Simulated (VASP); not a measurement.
# Si6As (Fm-3m) in VASP: a series of runs

The runs below take Si6As through relaxation of cell and atoms, single point, with PBE.

All numbers are computed with VASP 6.6.1; they aren't measurements. Logs are shortened: lines on timing, memory, paths and dates and some standing lists are left out, and cuts for length are marked.

### Step 1. The cell of the first run

It takes space group Fm-3m (No. 225, cubic). The conventional cell has a = 7.840 Å, b = 7.840 Å, c = 7.840 Å, α = 90.00°, β = 90.00°, γ = 90.00°. Within 3.7 Å of Si (site symmetry mmm) lie 8 Si at 2.77 Å and 2 As at 2.77 Å. Within 3.7 Å of As (site symmetry m-3m) lie 12 Si at 2.77 Å.

The cell was generated, and may not be a known phase.

### Step 2. Relaxation of cell and atoms, PBE

File INCAR:

```
PREC = Accurate
ENCUT = 500
EDIFF = 1E-7
ISMEAR = 0
SIGMA = 0.2
LREAL = F
LASPH = T
NELM = 120
ALGO = Normal
ISIF = 3
LWAVE = F
LCHARG = F
GGA = PE
IBRION = 2
NSW = 36
EDIFFG = -0.08
GGA_COMPAT = F
NELMIN = 4
```

File KPOINTS:

```
regular mesh
0
Gamma
  4 4 4
```

File POSCAR:

```
Si6As
1.0
    0.0000000000      3.9199745200      3.9199745200
    3.9199745200      0.0000000000      3.9199745200
    3.9199745200      3.9199745200      0.0000000000
Si As
6 1
Direct
    0.5000000000      0.5000000000      0.0000000000
    0.5000000000      0.0000000000      0.5000000000
    0.0000000000      0.0000000000      0.5000000000
    0.0000000000      0.5000000000      0.0000000000
    0.0000000000      0.5000000000      0.5000000000
    0.5000000000      0.0000000000      0.0000000000
    0.0000000000      0.0000000000      0.0000000000
```

Potentials or basis: VASP PAW PBE potentials, release 64 (Si, As).

On the command line:

```bash
> cat potpaw_PBE.64/Si/POTCAR potpaw_PBE.64/As/POTCAR > POTCAR
> mpirun -np 1 vasp_std > vasp.out
```

OUTCAR:

```text
PREC = Accurate
   ENCUT = 500
   EDIFF = 1E-7
   ISMEAR = 0
   LREAL = F
   LASPH = T
   NELM = 120
   ISIF = 3
   GGA = PE
   IBRION = 2
   NSW = 36
   EDIFFG = -0.08
   NELMIN = 4

 ion  position               nearest neighbor table
   1  0.500  0.500  0.000-   4 2.77   6 2.77   2 2.77   5 2.77   2 2.77   6 2.77   7 2.77   4 2.77
                             5 2.77   7 2.77
   2  0.500  0.000  0.500-   3 2.77   6 2.77   1 2.77   6 2.77   7 2.77   1 2.77   5 2.77   3 2.77
                             5 2.77   7 2.77
   3  0.000  0.000  0.500-   2 2.77   5 2.77   7 2.77   4 2.77   6 2.77   7 2.77   4 2.77   5 2.77
                             2 2.77   6 2.77
   4  0.000  0.500  0.000-   1 2.77   5 2.77   7 2.77   3 2.77   5 2.77   3 2.77   6 2.77   7 2.77
                             1 2.77   6 2.77
   5  0.000  0.500  0.500-   3 2.77   4 2.77   1 2.77   4 2.77   7 2.77   2 2.77   3 2.77   7 2.77
                             1 2.77   2 2.77
   6  0.500  0.000  0.000-   1 2.77   2 2.77   7 2.77   2 2.77   3 2.77   1 2.77   4 2.77   3 2.77
                             4 2.77   7 2.77
   7  0.000  0.000  0.000-   3 2.77   4 2.77   6 2.77   2 2.77   3 2.77   5 2.77   1 2.77   4 2.77
                             5 2.77   1 2.77   2 2.77   6 2.77

  LATTYP: Found a face centered cubic cell.
 ALAT       =     7.8399490400

  Lattice vectors:

 A1 = (   0.0000000000,   3.9199745200,   3.9199745200)
 A2 = (   3.9199745200,   0.0000000000,   3.9199745200)
 A3 = (   3.9199745200,   3.9199745200,   0.0000000000)

Analysis of symmetry for initial positions (statically):
=====================================================================
 Subroutine PRICEL returns:
 Original cell was already a primitive cell.

 Routine SETGRP: Setting up the symmetry group for a
 face centered cubic supercell.

 Subroutine GETGRP returns: Found 48 space group operations
 (whereof 48 operations were pure point group operations)
 out of a pool of 48 trial point group operations.

The static configuration has the point symmetry O_h .

Analysis of symmetry for dynamics (positions and initial velocities):
=====================================================================
 Subroutine PRICEL returns:
 Original cell was already a primitive cell.
[... 167 lines left out ...]
     0.000000000  3.919974520  3.919974520    -0.127551849  0.127551849  0.127551849
     3.919974520  0.000000000  3.919974520     0.127551849 -0.127551849  0.127551849
     3.919974520  3.919974520  0.000000000     0.127551849  0.127551849 -0.127551849

 POSITION                                       TOTAL-FORCE (eV/Angst)
 -----------------------------------------------------------------------------------
      1.95999      1.95999      3.91997         0.000000      0.000000     -0.000000
      1.95999      3.91997      1.95999        -0.000000      0.000000      0.000000
      1.95999      1.95999      0.00000         0.000000      0.000000     -0.000000
      1.95999      0.00000      1.95999        -0.000000      0.000000     -0.000000
      3.91997      1.95999      1.95999        -0.000000     -0.000000     -0.000000
      0.00000      1.95999      1.95999        -0.000000      0.000000     -0.000000
      0.00000      0.00000      0.00000        -0.000000      0.000000     -0.000000
 -----------------------------------------------------------------------------------
    total drift:                               -0.000000     -0.000000      0.000000

  FREE ENERGIE OF THE ION-ELECTRON SYSTEM (eV)
  ---------------------------------------------------
  free  energy   TOTEN  =       -33.3246158540 eV

  energy  without entropy=      -33.2972720046  energy(sigma->0) =      -33.31094393

--------------------------------------- Ionic step        2  -------------------------------------------

 number of electron      29.0000003 magnetization

 Free energy of the ion-electron system (eV)
  ---------------------------------------------------
  ext. energy  EPLUGINS =         0.00000000
  ---------------------------------------------------
  free energy    TOTEN  =       -33.34260209 eV

  energy without entropy =      -33.31097504  energy(sigma->0) =      -33.32678857

 E-fermi :   8.2397     XC(G=0): -10.5774

 val. band max:        8.0187215945   @ k =   0.5000   0.2500   0.0000
 cond. band min:       8.3338081848   @ k =   0.5000   0.5000   0.0000
 fundamental gap:      0.3150865903
 Fermi energy:         8.2397111638

 k-point     1 :       0.0000    0.0000    0.0000
  band No.  band energies     occupation
      1      -6.3591      2.00000
      2      -0.6418      2.00000
      3       1.0725      2.00000
      4       1.0725      2.00000
      5       1.0725      2.00000
      6       1.3781      2.00000
[... 145 lines left out ...]
      5       1.6876      2.00000
      6       1.8913      2.00000
[... 10 lines left out ...]
     17      10.2347      0.00000
     18      10.2347      0.00000

------------------------ aborting loop because EDIFF is reached ----------------------------------------

  FORCE on cell =-STRESS in cart. coord.  units (eV):
  Direction    XX          YY          ZZ          XY          YZ          ZX
  --------------------------------------------------------------------------------------
  -------------------------------------------------------------------------------------
  Total        0.2157926      0.2157926      0.2157926     -0.0000000      0.0000000      0.0000000
  in kB        2.9557032      2.9557032      2.9557032     -0.0000000      0.0000000      0.0000000
  external PRESSURE =       2.9557032 kB  Pullay stress =       0.0000000 kB

 VOLUME and BASIS-vectors are now :
 -----------------------------------------------------------------------------
  energy-cutoff  :      500.00
  volume of cell :      116.97
      direct lattice vectors                 reciprocal lattice vectors
    -0.000000000  3.881671176  3.881671176    -0.128810499  0.128810499  0.128810499
     3.881671176 -0.000000000  3.881671176     0.128810499 -0.128810499  0.128810499
     3.881671176  3.881671176  0.000000000     0.128810499  0.128810499 -0.128810499

 POSITION                                       TOTAL-FORCE (eV/Angst)
 -----------------------------------------------------------------------------------
      1.94084      1.94084      3.88167         0.000000     -0.000000      0.000000
      1.94084      3.88167      1.94084        -0.000000     -0.000000      0.000000
      5.82251      5.82251      7.76334        -0.000000      0.000000      0.000000
      5.82251      3.88167      1.94084        -0.000000     -0.000000     -0.000000
      3.88167      5.82251      5.82251        -0.000000     -0.000000      0.000000
      3.88167      1.94084      5.82251         0.000000     -0.000000     -0.000000
      3.88167      3.88167      7.76334         0.000000      0.000000     -0.000000
 -----------------------------------------------------------------------------------
    total drift:                               -0.000000     -0.000000      0.000000

  FREE ENERGIE OF THE ION-ELECTRON SYSTEM (eV)
  ---------------------------------------------------
  free  energy   TOTEN  =       -33.3426020946 eV

  energy  without entropy=      -33.3109750362  energy(sigma->0) =      -33.32678857

 reached required accuracy - stopping structural energy minimisation
```

CONTCAR:

```text
Si6As
   1.00000000000000
    -0.0000000000000000    3.8816711756291014    3.8816711756291014
     3.8816711756291014   -0.0000000000000000    3.8816711756291014
     3.8816711756291014    3.8816711756291014    0.0000000000000000
  Si              As
     6     1
Direct
     0.5000000000000000    0.5000000000000000    0.0000000000000000
     0.5000000000000000    0.0000000000000000    0.5000000000000000
     1.0000000000000000    1.0000000000000000    0.5000000000000000
     0.0000000000000000    0.5000000000000000    1.0000000000000000
     1.0000000000000000    0.5000000000000000    0.5000000000000000
     0.5000000000000000    1.0000000000000000    0.0000000000000000
     1.0000000000000000    1.0000000000000000    0.0000000000000000

  0.00000000E+00  0.00000000E+00  0.00000000E+00
  0.00000000E+00  0.00000000E+00  0.00000000E+00
  0.00000000E+00  0.00000000E+00  0.00000000E+00
  0.00000000E+00  0.00000000E+00  0.00000000E+00
  0.00000000E+00  0.00000000E+00  0.00000000E+00
  0.00000000E+00  0.00000000E+00  0.00000000E+00
  0.00000000E+00  0.00000000E+00  0.00000000E+00
```

Wall time 40 s (1 thread of Intel Xeon (Emerald Rapids), shared host); peak memory 0.24 GiB.

What came out:

```
Free energy                           : -33.3426 eV
Relaxed volume                        : 16.71 Å³/atom
Relaxed cell                          : a = 5.490 Å, b = 5.490 Å, c = 5.490 Å, α = 60.00°, β = 60.00°, γ = 60.00°
Space group after relaxing (to 0.1 Å) : Fm-3m (No. 225)
Energy gained by relaxing             : 2.6 meV/atom
Ionic steps                           : 2
Pressure after relaxing               : 0.3 GPa
Band gap on the k mesh                : zero (an odd number of electrons rules out a gap without spin polarisation)
```

Step by step:
```
step  energy change (eV)  largest force (eV/Å)  pressure (GPa)  volume (Å³)
   1              0.0000                0.0000           -1.89       120.47
   2             -0.0180                0.0000            0.30       116.97
```

Final structure:
```cif
data_structure
_symmetry_space_group_name_H-M 'P 1'
_symmetry_Int_Tables_number 1
_cell_length_a 5.4895
_cell_length_b 5.4895
_cell_length_c 5.4895
_cell_angle_alpha 60.000
_cell_angle_beta 60.000
_cell_angle_gamma 60.000
_cell_volume 116.97
loop_
_atom_site_label
_atom_site_type_symbol
_atom_site_fract_x
_atom_site_fract_y
_atom_site_fract_z
_atom_site_occupancy
Si1 Si 0.50000 0.50000 0.00000 1
Si2 Si 0.50000 0.00000 0.50000 1
Si3 Si 0.00000 0.00000 0.50000 1
Si4 Si 0.00000 0.50000 0.00000 1
Si5 Si 0.00000 0.50000 0.50000 1
Si6 Si 0.50000 0.00000 0.00000 1
As1 As 0.00000 0.00000 0.00000 1
```

Levels at points of the mesh, in eV from the Fermi level:
| k point | band 11 | band 12 | band 13 | band 14 | band 15 | band 16 | band 17 | band 18 |
| --- | --- | --- | --- | --- | --- | --- | --- | --- |
| (0.00, 0.00, 0.00) | -3.95 | -3.70 | -3.70 | -3.70 | 1.23 | 3.54 | 3.54 | 3.54 |
| (0.50, 0.00, 0.00) | -2.97 | -1.89 | -1.89 | -1.87 | 1.02 | 1.03 | 2.02 | 2.02 |
| (0.50, 0.50, 0.00) | -2.40 | -2.33 | -2.14 | -0.56 | -0.55 | 0.09 | 0.09 | 0.41 |

Caveat: an odd number of electrons without spin polarisation forces a metal; a magnetic or distorted state may lie lower.

### Step 3. Relaxation of cell and atoms, PBE

This run uses another cell than the first one, of 19.04 Å³/atom.

File INCAR:

```
SYSTEM = Si6As
PREC = Accurate ; ENCUT = 500
EDIFF = 1E-7 ; ISMEAR = 0
SIGMA = 0.2 ; LREAL = .False.
LASPH = .True. ; NELM = 120
ALGO = Normal ; ISIF = 3
LWAVE = .False. ; LCHARG = .False.
GGA = PE ; IBRION = 2
NSW = 36 ; EDIFFG = -0.08
GGA_COMPAT = .False. ; NELMIN = 4
```

File KPOINTS:

```
regular mesh
0
Gamma
  4 4 4
  0 0 0
```

File POSCAR:

```
Si6As
1.0
    0.0000000000      4.0542383300      4.0542383300
    4.0542383300      0.0000000000      4.0542383300
    4.0542383300      4.0542383300      0.0000000000
Si As
6 1
Direct
    0.2984972200      0.7015027800      0.7015027800
    0.7015027800      0.2984972200      0.2984972200
    0.7015027800      0.2984972200      0.7015027800
    0.2984972200      0.7015027800      0.2984972200
    0.7015027800      0.7015027800      0.2984972200
    0.2984972200      0.2984972200      0.7015027800
    0.5000000000      0.5000000000      0.5000000000
```

Potentials or basis: VASP PAW PBE potentials, release 64 (Si, As).

On the command line:

```bash
> cat potpaw_PBE.64/Si/POTCAR potpaw_PBE.64/As/POTCAR > POTCAR
> mpirun -np 1 vasp_std > vasp.out
```

It used 280 s of CPU time on 1 thread of Intel Xeon 8481C, on a shared host.

It converged, with:

* Free energy: -32.5615 eV
* Relaxed volume: 25.24 Å³/atom
* Relaxed cell: a = 6.299 Å, b = 6.299 Å, c = 6.299 Å, α = 60.00°, β = 60.00°, γ = 60.00°
* Space group after relaxing (to 0.1 Å): Fm-3m (No. 225)
* Pressure after relaxing: -0.1 GPa
* Largest force after relaxing: 0.022 eV/Å
* Band gap on the k mesh: zero (an odd number of electrons rules out a gap without spin polarisation)

Forces in eV/Å, atoms in the order of the input:
```
Si  -0.022  0.000  0.000
Si   0.022  0.000  0.000
Si   0.000 -0.022  0.000
Si   0.000  0.022  0.000
Si   0.000  0.000 -0.022
Si   0.000  0.000  0.022
As   0.000  0.000  0.000
```

Final structure:
```
Si As
1.0
     0.00000    4.45395    4.45395
     4.45395    0.00000    4.45395
     4.45395    4.45395    0.00000
Si As
6 1
Direct
  0.19662 0.80338 0.80338
  0.80338 0.19662 0.19662
  0.80338 0.19662 0.80338
  0.19662 0.80338 0.19662
  0.80338 0.80338 0.19662
  0.19662 0.19662 0.80338
  0.50000 0.50000 0.50000
```

Levels at points of the mesh, in eV from the Fermi level:
| k point | band 11 | band 12 | band 13 | band 14 | band 15 | band 16 | band 17 | band 18 |
| --- | --- | --- | --- | --- | --- | --- | --- | --- |
| (0.00, 0.00, 0.00) | -3.71 | -3.71 | -3.71 | -3.13 | 2.14 | 2.14 | 2.14 | 2.16 |
| (0.50, 0.00, 0.00) | -2.80 | -0.85 | -0.85 | -0.25 | -0.20 | -0.13 | -0.13 | 0.73 |
| (0.50, 0.50, 0.00) | -3.64 | -2.93 | -2.47 | -2.47 | 0.49 | 1.00 | 1.00 | 1.34 |

Caveat: the volume moved by over 15 % at a fixed basis, so the end points are rough; an odd number of electrons without spin polarisation forces a metal; a magnetic or distorted state may lie lower.

### Step 4. Single point, PBE

This run uses another cell than the first one, of 16.75 Å³/atom.

File INCAR:

```
SYSTEM = Si6As
ALGO = Normal
EDIFF = 1E-6
ENCUT = 500
GGA = PE
GGA_COMPAT = .FALSE.
ISIF = 2
ISMEAR = 0
LASPH = .TRUE.
LCHARG = .FALSE.
LREAL = .FALSE.
LWAVE = .FALSE.
NBANDS = 24
NELM = 120
PREC = Accurate
SIGMA = 0.2
```

File KPOINTS:

```
k-points
0
G
  4 4 4
  0 0 0
```

File POSCAR:

```
Si6As
1.0
    0.0000000000      3.8848586169      3.8848586169
    3.8848586169      0.0000000000      3.8848586169
    3.8848586169      3.8848586169      0.0000000000
Si As
6 1
Direct
    0.5000000000      0.5000000000      0.0000000000
    0.5000000000      0.0000000000      0.5000000000
    0.0000000000      0.0000000000      0.5000000000
    0.0000000000      0.5000000000      0.0000000000
    0.0000000000      0.5000000000      0.5000000000
    0.5000000000      0.0000000000      0.0000000000
    0.0000000000      0.0000000000      0.0000000000
```

On the command line:

```bash
> cat potpaw_PBE.64/Si/POTCAR potpaw_PBE.64/As/POTCAR > POTCAR
> mpirun -np 1 vasp_std > vasp.out
```

It took 36 s on 1 thread of Intel Xeon 8481C, shared host; peak memory 0.24 GiB.

Results (log left out):

```yaml
Free_energy: -33.3427 eV
Pressure: 0.1 GPa
Band_gap_on_the_k_mesh: zero (an odd number of electrons rules out a gap without spin polarisation)
```

Levels at points of the mesh, in eV from the Fermi level:
```
           k point  band 12  band 13  band 14  band 15  band 16  band 17
(0.00, 0.00, 0.00)    -3.69    -3.69    -3.69     1.24     3.53     3.53
(0.50, 0.00, 0.00)    -1.88    -1.88    -1.86     1.02     1.03     2.02
(0.50, 0.50, 0.00)    -2.33    -2.14    -0.56    -0.55     0.10     0.10
```

Caveat: an odd number of electrons without spin polarisation forces a metal; a magnetic or distorted state may lie lower.

### Step 5. The runs side by side

| task | cell | gap on the mesh (eV) | pressure (GPa) | relaxed volume (Å³/atom) |
| --- | --- | --- | --- | --- |
| relaxation of cell and atoms | relaxed from a = 5.544 Å, angles 60.0°, 7 atoms, atomic positions A | none | 0.3 | 16.71 |
| relaxation of cell and atoms | relaxed from a = 5.734 Å, angles 60.0°, 7 atoms, atomic positions B | none | -0.1 | 25.24 |
| single point | a = 5.494 Å, angles 60.0°, 7 atoms, atomic positions A | none | 0.1 | - |

Alike in all rows: level PBE; potentials or basis VASP PAW PBE potentials, release 64 (Si, As); no spin polarisation; k mesh 4 × 4 × 4; cutoff (eV) 500; smearing gaussian 0.2 eV.

Caveats: an odd number of electrons without spin polarisation forces a metal; a magnetic or distorted state may lie lower; the volume moved by over 15 % at a fixed basis, so the end points are rough (at least some runs).

Total energies depend on the potentials used, so only differences within one code and one set of settings carry meaning.

The gap in the log of VASP goes by the Fermi energy; the results here count the filled bands.